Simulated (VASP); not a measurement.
# CoSi2 in VASP: relaxation of the atoms with PBE

Aim: the relaxation of the atoms of CoSi2 with PBE.

Program: VASP 6.6.1. These are calculated values, not measurements. Logs are shortened: lines on timing, memory, paths and dates and some standing lists are left out, and cuts for length are marked.

**1. The cell of the first run**

The cell holds a slab with vacuum, 9 atoms: a = 3.790 Å, b = 3.790 Å, c = 21.737 Å, α = 90.00°, β = 90.00°, γ = 120.00°.

**2. Relaxation of the atoms, PBE**

INCAR reads:

```
PREC = Accurate
ENCUT = 520
EDIFF = 1E-7
ISMEAR = 1
SIGMA = 0.1
LREAL = False
LASPH = True
NELM = 120
ALGO = Normal
ISIF = 2
LWAVE = False
LCHARG = False
LDIPOL = True
IDIPOL = 3
DIPOL = 0.5 0.5 0.500
GGA = PE
IBRION = 2
NSW = 80
EDIFFG = -0.01
GGA_COMPAT = False
NELMIN = 4
NELMDL = -8
```

KPOINTS reads:

```
regular mesh
0
Gamma
  12 12 1
```

POSCAR reads:

```
CoSi2
1.0
    3.7903269759      0.0000000000      0.0000000000
   -1.8951634376      3.2825194711      0.0000000000
    0.0000000000      0.0000000000     21.7370142252
Si Co
6 3
Direct
    0.0000000000      0.0000000000      0.3220313483
    0.3333330000      0.6666670000      0.3932206631
    0.6666670000      0.3333330000      0.4644053426
    0.0000000000      0.0000000000      0.5355946574
    0.3333330000      0.6666670000      0.6067793369
    0.6666670000      0.3333330000      0.6779686517
    0.6666670000      0.3333330000      0.3576260057
    0.3333330000      0.6666670000      0.5000000000
    0.0000000000      0.0000000000      0.6423739943
```

Potentials or basis: VASP PAW PBE potentials, release 64 (Si, Co).

On the command line:

```bash
cat potpaw_PBE.64/Si/POTCAR potpaw_PBE.64/Co/POTCAR > POTCAR
mpirun -np 1 vasp_std > vasp.out
```

OUTCAR:

```text
PREC = Accurate
   ENCUT = 520
   EDIFF = 1E-7
   ISMEAR = 1
   LREAL = False
   LASPH = True
   NELM = 120
   ISIF = 2
   GGA = PE
   IBRION = 2
   NSW = 80
   EDIFFG = -0.01
   NELMIN = 4
   NELMDL = -8

 ion  position               nearest neighbor table
   1  0.000  0.000  0.322-   7 2.32   7 2.32   7 2.32   2 2.68   2 2.68   2 2.68
   2  0.333  0.667  0.393-   8 2.32   7 2.32   7 2.32   7 2.32   3 2.68   3 2.68   3 2.68   1 2.68
                             1 2.68   1 2.68
   3  0.667  0.333  0.464-   7 2.32   8 2.32   8 2.32   8 2.32   2 2.68   2 2.68   2 2.68   4 2.68
                             4 2.68   4 2.68
   4  0.000  0.000  0.536-   9 2.32   8 2.32   8 2.32   8 2.32   5 2.68   5 2.68   5 2.68   3 2.68
                             3 2.68   3 2.68
   5  0.333  0.667  0.607-   8 2.32   9 2.32   9 2.32   9 2.32   4 2.68   4 2.68   4 2.68   6 2.68
                             6 2.68   6 2.68
   6  0.667  0.333  0.678-   9 2.32   9 2.32   9 2.32   5 2.68   5 2.68   5 2.68
   7  0.667  0.333  0.358-   3 2.32   1 2.32   2 2.32   2 2.32   1 2.32   1 2.32   2 2.32
   8  0.333  0.667  0.500-   2 2.32   5 2.32   4 2.32   3 2.32   3 2.32   4 2.32   4 2.32   3 2.32

   9  0.000  0.000  0.642-   4 2.32   6 2.32   5 2.32   6 2.32   5 2.32   6 2.32   5 2.32

  LATTYP: Found a hexagonal cell.
 ALAT       =     3.7903269759
 C/A-ratio  =     5.7348651880

  Lattice vectors:

 A1 = (   3.7903269759,   0.0000000000,   0.0000000000)
 A2 = (  -1.8951634376,   3.2825194711,   0.0000000000)
 A3 = (   0.0000000000,   0.0000000000,  21.7370142252)

Analysis of symmetry for initial positions (statically):
=====================================================================
 Subroutine PRICEL returns:
 Original cell was already a primitive cell.

 Routine SETGRP: Setting up the symmetry group for a
 hexagonal supercell.

 Subroutine GETGRP returns: Found 12 space group operations
 (whereof  6 operations were pure point group operations)
 out of a pool of 24 trial point group operations.

The static configuration has the point symmetry C_3v.
 The point group associated with its full space group is D_3d.

Analysis of symmetry for dynamics (positions and initial velocities):
=====================================================================
 Subroutine PRICEL returns:
 Original cell was already a primitive cell.

 Routine SETGRP: Setting up the symmetry group for a
 hexagonal supercell.

 Subroutine GETGRP returns: Found 12 space group operations
 (whereof  6 operations were pure point group operations)
 out of a pool of 24 trial point group operations.
[... 124 lines left out ...]
   EFERMI =   0.00;   METHOD = LEGACY
   ISMEAR =     1;   SIGMA  =   0.10  broadening in eV -4-tet -1-fermi 0-gaus
   EFERMI_NEDOS =   21; number of points for ismear=-14 and -15
   IALGO  =     38    algorithm
   IMIX   =      4    mixing-type and parameters
     AMIX     =   0.40;   BMIX     =  1.00
     AMIX_MAG =   1.60;   BMIX_MAG =  1.00
  volume/ion in A,a.u.               =      30.05       202.79
  Fermi-wavevector in a.u.,A,eV,Ry     =   0.938794  1.774063 11.991277  0.881334
  Thomas-Fermi vector in A             =   2.066041
   LORBIT       =      0    0 simple, 1 ext, 2 COOP (PROOUT), +10 PAW based schemes
   GGA     = PE    functional components
   LHFCALC =     F    Hartree Fock is set to
   AEXX    =    0.0000 exact exchange contribution
   IVDW    =     0    specifies the selected vdW correction
   LEPSILON=     F    determine dielectric tensor
   LRPA    =     F    only Hartree local field effects (RPA)
 conjugate gradient relaxation of ions
 non-spin polarized calculation
 Methfessel and Paxton  Order N= 1 SIGMA  =   0.10
  energy-cutoff  :      520.00
  volume of cell :      270.45
 maximum number of plane-waves:      7319
   NGX = 15   NGY = 15   NGZ = 81

--------------------------------------- Ionic step        1  -------------------------------------------

 number of electron      50.9999994 magnetization

 Free energy of the ion-electron system (eV)
  ---------------------------------------------------
  ext. energy  EPLUGINS =         0.00000000
  ---------------------------------------------------
  free energy    TOTEN  =       -55.46149468 eV

  energy without entropy =      -55.46004005  energy(sigma->0) =      -55.46100980

------------------------ aborting loop because EDIFF is reached ----------------------------------------

  FORCE on cell =-STRESS in cart. coord.  units (eV):
  Direction    XX          YY          ZZ          XY          YZ          ZX
  --------------------------------------------------------------------------------------
  -------------------------------------------------------------------------------------
  Total       -2.8746056     -2.8746057     -0.8032317     -0.0000000      0.0000000     -0.0000000
  in kB      -17.0296207    -17.0296209     -4.7584721     -0.0000003      0.0000000     -0.0000000
  external PRESSURE =     -12.9392379 kB  Pullay stress =       0.0000000 kB
[... 245 lines left out ...]
--------------------------------------- Ionic step        7  -------------------------------------------

 number of electron      50.9999998 magnetization

 dipolmoment           0.000000      0.000000     -0.000003 electrons x Angstroem

 Free energy of the ion-electron system (eV)
  ---------------------------------------------------
  ext. energy  EPLUGINS =         0.00000000
  ---------------------------------------------------
  free energy    TOTEN  =       -55.52628325 eV

  energy without entropy =      -55.52544704  energy(sigma->0) =      -55.52600452

 E-fermi :   1.2872     XC(G=0):  -5.8603

 val. band max:        1.2617903616   @ k =   0.1667   0.0833   0.0000
 cond. band min:       1.2953008771   @ k =   0.2500   0.2500   0.0000
 fundamental gap:      0.0335105155
 Fermi energy:         1.2871931913

 k-point     1 :       0.0000    0.0000    0.0000
  band No.  band energies     occupation
      1     -11.3350      2.00000
      2     -10.4083      2.00000
      3      -8.7805      2.00000
      4      -6.4405      2.00000
      5      -4.2250      2.00000
      6      -2.4719      2.00000
[... 616 lines left out ...]
     29       2.2873     -0.00000
     30       4.3367      0.00000

------------------------ aborting loop because EDIFF is reached ----------------------------------------

 vacuum level on the upper side and lower side of the slab       (xc-potential included)        -0.007        -0.007

  FORCE on cell =-STRESS in cart. coord.  units (eV):
  Direction    XX          YY          ZZ          XY          YZ          ZX
  --------------------------------------------------------------------------------------
  -------------------------------------------------------------------------------------
  Total       -2.4039643     -2.4039644     -0.1586155     -0.0000000      0.0000000     -0.0000000
  in kB      -14.2414669    -14.2414671     -0.9396636     -0.0000002      0.0000000     -0.0000000
  external PRESSURE =      -9.8075325 kB  Pullay stress =       0.0000000 kB
[... 24 lines left out ...]
  FREE ENERGIE OF THE ION-ELECTRON SYSTEM (eV)
  ---------------------------------------------------
  free  energy   TOTEN  =       -55.5262832544 eV

  energy  without entropy=      -55.5254470375  energy(sigma->0) =      -55.52600452

 reached required accuracy - stopping structural energy minimisation

 vacuum level on the upper side and lower side of the slab         6.455         6.455
```

Wall time 23 min (1 thread of AMD EPYC 7R13, shared host); peak memory 0.41 GiB.

What came out:

```yaml
Free_energy: -55.5263 eV
Energy_gained_by_relaxing: 7.2 meV/atom
Ionic_steps: 7
Largest_force_after_relaxing: 0.008 eV/Å
Band_gap_on_the_k_mesh: zero (an odd number of electrons rules out a gap without spin polarisation)
```

Forces on the atoms (eV/Å):
```
Si   0.000  0.000  0.007
Si   0.000  0.000  0.008
Si   0.000  0.000  0.005
Si   0.000  0.000 -0.005
Si   0.000  0.000 -0.008
Si   0.000  0.000 -0.007
Co   0.000  0.000  0.007
Co   0.000  0.000  0.000
Co   0.000  0.000 -0.007
```

Step by step:
```csv
step,energy change (eV),largest force (eV/Å),pressure (GPa)
1,0.0000,0.5214,-1.29
2,-0.0394,0.3068,-1.22
3,-0.0601,0.1996,-1.07
4,-0.0603,0.2052,-1.09
5,-0.0647,0.0249,-1.00
6,-0.0647,0.0178,-0.99
7,-0.0648,0.0084,-0.98
```

Final structure:
```cif
data_structure
_symmetry_space_group_name_H-M 'P 1'
_symmetry_Int_Tables_number 1
_cell_length_a 3.7903
_cell_length_b 3.7903
_cell_length_c 21.7370
_cell_angle_alpha 90.000
_cell_angle_beta 90.000
_cell_angle_gamma 120.000
_cell_volume 270.45
loop_
_atom_site_label
_atom_site_type_symbol
_atom_site_fract_x
_atom_site_fract_y
_atom_site_fract_z
_atom_site_occupancy
Si1 Si 0.00000 0.00000 0.32510 1
Si2 Si 0.33333 0.66667 0.39306 1
Si3 Si 0.66667 0.33333 0.46226 1
Si4 Si 0.00000 0.00000 0.53774 1
Si5 Si 0.33333 0.66667 0.60694 1
Si6 Si 0.66667 0.33333 0.67490 1
Co1 Co 0.66667 0.33333 0.35565 1
Co2 Co 0.33333 0.66667 0.50000 1
Co3 Co 0.00000 0.00000 0.64435 1
```

Levels at points of the mesh, in eV from the Fermi level:
```tsv
k point	band 24	band 25	band 26	band 27	band 28	band 29
(0.00, 0.00, 0.00)	1.76	1.76	1.88	2.62	2.80	2.98
(0.50, 0.00, 0.00)	-1.10	-0.57	-0.44	-0.20	1.44	1.74
```

Caveat: the run has no spin polarisation.
